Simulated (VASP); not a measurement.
Write the native input for VASP 6.6.1 that does the following.

```
Task                               : single point
Functional                         : HSE06
Potentials or basis                : VASP PAW PBE potentials, release 64 (Mg, Se)
Cutoff                             : 520 eV
k mesh                             : 7 × 7 × 7
Occupations                        : fermi-dirac, width 0.05 eV
Spin                               : no spin polarisation
Dipole correction                  : no
Grid for exact exchange (PRECFOCK) : Normal
Further INCAR settings             : ALGO = Normal; EDIFF = 1e-06; NBANDS = 11
Share of exact exchange            : 0.25
Screening parameter                : 0.2079 1/Å
```

MgSe:

```
CELL_PARAMETERS angstrom
0.00000 2.96847 2.96847
2.96847 0.00000 2.96847
2.96847 2.96847 0.00000
ATOMIC_POSITIONS crystal
Mg 0.00000 0.00000 0.00000
Se 0.25000 0.25000 0.25000
```

These files were run (other wordings do the same):

POSCAR

```
MgSe
1.0
    0.0000000000      2.9684650000      2.9684650000
    2.9684650000      0.0000000000      2.9684650000
    2.9684650000      2.9684650000      0.0000000000
Mg Se
1 1
Direct
    0.0000000000      0.0000000000      0.0000000000
    0.2500000000      0.2500000000      0.2500000000
```

INCAR.step1

```
  PREC = Accurate
  ENCUT = 520
  EDIFF = 1E-5
  ISMEAR = -1
  SIGMA = 0.05
  LREAL = F
  LASPH = T
  NELM = 120
  ALGO = Normal
  ISIF = 2
  LWAVE = T
  GGA = PE
  NBANDS = 11
  GGA_COMPAT = F
```

INCAR.step2

```
  PREC = Accurate
  ENCUT = 520
  EDIFF = 1E-6
  ISMEAR = -1
  SIGMA = 0.05
  LREAL = F
  LASPH = T
  NELM = 120
  ALGO = Normal
  ISIF = 2
  LWAVE = F
  LCHARG = T
  GGA = PE
  LHFCALC = T
  HFSCREEN = 0.2079
  PRECFOCK = Normal
  LELF = T
  LVHAR = T
  ISTART = 1
  NBANDS = 11
  GGA_COMPAT = F
```

KPOINTS

```
Automatic mesh
0
Gamma
  7 7 7
```

Potentials or basis: VASP PAW PBE potentials, release 64 (Mg, Se).

Run with:

```sh
$ cat potpaw_PBE.64/Mg/POTCAR potpaw_PBE.64/Se/POTCAR > POTCAR
$ cp INCAR.step1 INCAR
$ mpirun -np 1 vasp_std > vasp.out
$ cp INCAR.step2 INCAR
$ mpirun -np 1 vasp_std > vasp.out
```

It gave:

```json
{"Pressure": "0.2 GPa", "Band gap on the k mesh": "3.63 eV"}
```

Caveat: the PAW data sets were made with another functional, which shifts forces and pressure a little.

Run time: 20 min on 1 thread of Intel(R) Xeon(R) Platinum 8375C CPU @ 2.90GHz (Ice Lake), with other jobs on the host, peak memory 0.31 GiB.
